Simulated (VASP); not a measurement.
Crystal: Cd2HgSe3.

```xyz
12
Lattice="4.3959 -0.0637 0.0489 -2.2531 3.8673 0.0270 0.2392 0.2909 21.5319" Properties=species:S:1:pos:R:3 pbc="T T T"
Cd    2.3412    1.3661   10.9727
Cd    2.5491    1.6380   17.9632
Cd   -0.0371    2.6812    7.1255
Cd    0.3363    2.6636   21.4733
Hg    2.1652    1.2950    3.5815
Hg    0.1323    2.7531   14.4016
Se    2.2269    1.3536    6.3053
Se    2.2266    1.3187   13.4779
Se    2.3702    1.4776   20.7148
Se    0.0136    2.6638    2.8863
Se    0.0086    2.7499    9.8186
Se    0.1389    2.8248   17.1117
```

```yaml
Program: VASP 6.6.1
Task: relaxation of cell and atoms
Functional: PBE
Potentials_or_basis: VASP PAW PBE potentials, release 64 (Cd, Hg, Se)
Cutoff: 550 eV
k_mesh: 6 × 6 × 1
Occupations: gaussian, width 0.2 eV
Spin: no spin polarisation
```

At the start: pressure 0.9 GPa; volume 30.24 Å³/atom.

**Question.** Where does the relaxation end?

**Answer.** Over 20 steps the energy falls by 65.6 meV/atom; space group P1 (No. 1, to 0.1 Å) before, P6_3mc (No. 186, to 0.1 Å).

The path:
```
step  energy change (eV)  largest force (eV/Å)  pressure (GPa)  volume (Å³)
   1              0.0000                1.9334            0.94       362.84
   2             -0.5601                0.8058           -0.85       372.18
   3             -0.5957                0.6495           -1.33       376.23
   4             -0.7152                0.3815            0.03       363.08
   5             -0.7190                0.3879            0.36       360.40
   6             -0.7542                0.2549            0.14       361.81
   7             -0.7645                0.1758           -0.02       363.10
   8             -0.7732                0.0974           -0.03       363.11
   9             -0.7758                0.0890           -0.03       363.11
  10             -0.7784                0.0491            0.03       362.61
  11             -0.7792                0.0638            0.09       362.14
  12             -0.7806                0.0543           -0.07       363.46
  13             -0.7806                0.0550           -0.09       363.61
  14             -0.7818                0.0386           -0.01       362.94
  15             -0.7820                0.0527            0.03       362.63
  16             -0.7833                0.0469            0.02       362.75
  17             -0.7845                0.0531           -0.01       363.02
  18             -0.7856                0.0359           -0.01       363.04
  19             -0.7863                0.0325           -0.01       363.07
  20             -0.7869                0.0211            0.01       362.93
```

Final structure:
```
CELL_PARAMETERS angstrom
4.40688 0.00457 -0.00048
-2.19995 3.81176 -0.00163
0.00078 -0.01061 21.59291
ATOMIC_POSITIONS crystal
Cd 0.66420 0.33622 0.49942
Cd 0.67812 0.33777 0.83323
Cd 0.32726 0.66911 0.33400
Cd 0.33562 0.65913 0.99908
Hg 0.66722 0.33604 0.16758
Hg 0.32715 0.66210 0.66682
Se 0.66175 0.33565 0.29335
Se 0.66334 0.33045 0.62433
Se 0.67008 0.32676 0.95816
Se 0.33205 0.66755 0.12439
Se 0.33022 0.66900 0.45885
Se 0.34299 0.67022 0.79251
```

Run time: the PBE cell relaxation behind this (12 atoms in its input) took 29 min (wall time) on 8 MPI ranks of Intel Xeon Platinum 8375C (Ice Lake). The command was `mpirun -np 8 vasp_std > vasp.out`. The host was shared with other jobs.
